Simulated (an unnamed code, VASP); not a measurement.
# One calculation of WO, two programs

File INCAR:

```
SYSTEM = WO
ALGO     = Normal         ! electronic algorithm
EDIFF    = 1E-6           ! SCF threshold, eV
EDIFFG   = -0.05          ! ionic threshold
ENCUT    = 600            ! plane-wave cutoff, eV
GGA      = PS             ! functional
IBRION   = 2              ! ionic algorithm
ISIF     = 3              ! what is computed and relaxed
ISMEAR   = 0              ! smearing method
LASPH    = .True.         ! aspherical terms in the spheres
LCHARG   = .False.        ! write CHGCAR
LREAL    = .False.        ! projectors in reciprocal space
LWAVE    = .False.        ! write WAVECAR
NELM     = 80             ! most SCF steps
NSW      = 100            ! ionic steps
PREC     = Accurate       ! precision mode
SIGMA    = 0.1            ! smearing width, eV
```

File KPOINTS:

```
k-points
0
Gamma
  6 6 4
  0 0 0
```

The input POSCAR:

```
WO
1.0
    2.9201847343      0.0000000000      0.0000000000
   -1.4600923672      2.5289541637      0.0000000000
    0.0000000000      0.0000000000      4.5262863382
W O
2 2
Direct
    0.0000000000      0.0000000000      0.0000000000
    0.0000000000      0.0000000000      0.5000000000
    0.3333333333      0.6666666667      0.2500000000
    0.6666666667      0.3333333333      0.7500000000
```

Input for the unnamed code:

```yaml
crystal:
  lattice:
    - [2.9201847343, 0.0, 0.0]
    - [-1.4600923672, 2.5289541637, 0.0]
    - [0.0, 0.0, 4.5262863382]
  atoms:
    - { symbol: W, position: [0.0, 0.0, 0.0] }
    - { symbol: W, position: [0.0, 0.0, 0.5] }
    - { symbol: O, position: [0.3333333333, 0.6666666667, 0.25] }
    - { symbol: O, position: [0.6666666667, 0.3333333333, 0.75] }
basis:
  ecutwfc: 420
kpoints:
  mp_grid: { grid: [6, 6, 4] }
hamiltonian:
  xc: pbesol
scf:
  occupations: { method: gaussian, width: 0.1 }
output:
  forces: true
  stress: true
  eigenvalues: true
relax:
  adjacent_minimum: "off"
  f_tol: 0.05
  max_steps: 80
  cell: { stress_tol: 0.5 }
```

Alike in both runs: task relaxation of cell and atoms; functional PBEsol; k mesh 6 × 6 × 4; occupations gaussian, width 0.1 eV; no spin polarisation.

```csv
,VASP,unnamed code
version,VASP 6.6.1,unnamed code
potentials or method,"VASP PAW PBE potentials, release 64 (W_sv, O), cutoff 600 eV","scalar-relativistic, plane waves, PAW"
valence electrons in the cell,40,40
```

|  | VASP | unnamed code | unnamed code less VASP |
| --- | --- | --- | --- |
| gap on the k mesh at the Fermi level, each at its own relaxed structure (eV) | none | none | - |
| relaxed volume (Å³/atom) | 10.34 | 10.42 | +0.075 |
| relaxed length of the cell vector where the two differ most in proportion (Å) | 6.158 | 6.248 | +0.0904 |

VASP's potentials were made for PBE, not for PBEsol. A gap of «none» marks a metal or a gap that the smearing closes.

The k mesh is coarse, so the values compare programs but aren't converged. Neither program's run includes spin-orbit coupling. Noted on VASP's run: the volume moved by over 15 %.

Run times:

- unnamed code: 21 s of wall time on 1 thread of an Arm Neoverse V1, started by `dft run input.yaml --threads 1 --pin off --max-ram 2560MiB --backend cpu --events-out ev --progress --plain --runs-dir out`.

Each time is that of a single run on a shared host, so it is rough. The unnamed code's time covers its whole relaxation, of 15 steps. The unnamed code was a development build.
